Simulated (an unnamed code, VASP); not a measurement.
One calculation of NbP, two programs

File POSCAR:

```
NbP
1.0
   -1.6691837428      1.6691837428      5.7320230935
    1.6691837428     -1.6691837428      5.7320230935
    1.6691837428      1.6691837428     -5.7320230935
Nb P
2 2
Direct
    0.7498223615      0.7498223615      0.0000000000
    0.4998223615      0.9998223615      0.5000000000
    0.3328062135      0.3328062135      0.0000000000
    0.0828062135      0.5828062135      0.5000000000
```

The input INCAR.step1:

```
  PREC = Accurate
  ENCUT = 520
  ISMEAR = -1
  SIGMA = 0.02
  LREAL = False
  LASPH = True
  NELM = 100
  NBANDS = 26
  GGA = PE
  ALGO = Normal
  EDIFF = 1E-4
  LWAVE = True
  LCHARG = False
```

INCAR.step2

```
  PREC = Accurate
  ENCUT = 520
  EDIFF = 1E-6
  ISMEAR = -1
  SIGMA = 0.02
  LREAL = False
  LASPH = True
  NELM = 100
  ALGO = Normal
  ISIF = 2
  LWAVE = False
  LCHARG = False
  METAGGA = R2SCAN
  LMIXTAU = True
  NBANDS = 26
  ISTART = 1
```

Contents of KPOINTS:

```
regular mesh
0
Gamma
  8 8 8
```

Input for the unnamed code:

```yaml
crystal:
  lattice:
    - [-1.6691837428, 1.6691837428, 5.7320230935]
    - [1.6691837428, -1.6691837428, 5.7320230935]
    - [1.6691837428, 1.6691837428, -5.7320230935]
  atoms:
    - { symbol: Nb, position: [0.7498223615, 0.7498223615, 0.0] }
    - { symbol: Nb, position: [0.4998223615, 0.9998223615, 0.5] }
    - { symbol: P, position: [0.3328062135, 0.3328062135, 0.0] }
    - { symbol: P, position: [0.0828062135, 0.5828062135, 0.5] }
kpoints:
  mp_grid: { grid: [8, 8, 8] }
hamiltonian:
  xc: r2scan
scf:
  occupations: { method: fermi_dirac, width: 0.02 }
  n_extra_bands: 5
output:
  forces: true
  stress: true
  eigenvalues: true
```

Alike in both runs: task single point; functional r2SCAN; k mesh 8 × 8 × 8; occupations fermi-dirac, width 0.02 eV; no spin polarisation.

```csv
,VASP,unnamed code
version,VASP 6.6.1,unnamed code
potentials or method,"VASP PAW PBE potentials, release 64 (Nb_sv, P)","plane waves, PAW"
plane-wave cutoff (eV),520,500
valence electrons in the cell,36,36
```

```tsv
	VASP	unnamed code	unnamed code less VASP
pressure (GPa)	-0.4	0.0	+0.41
traceless stress, the component that is largest in VASP (GPa)	0.12	0.08	-0.041
rms of the force components (eV/Å)	0.004	0.005	+0.0007
```

VASP's potentials were made for PBE, not for r2SCAN. Atom by atom the forces differ by 0.001 eV/Å (rms over components). With one functional, cell and mesh, what is left measures potentials, basis and numerics.

Time and hardware:

|  | unnamed code | VASP |
| --- | --- | --- |
| wall time | 18 s | not given |
| run on | 2 threads | 1 core |
| processor | Intel Xeon at 2.5 GHz (Skylake/Cascade Lake) | Intel Xeon 8259CL |
| launch command | `dft run input.yaml --threads 2 --pin off --max-ram 3686MiB --backend cpu --events-out ev --progress --plain --runs-dir out` | `mpirun -np 1 vasp_std > vasp.out` |

Each run was timed once on a shared host, so it is rough. A run may also have computed things that aren't shown. The unnamed code was a development build.
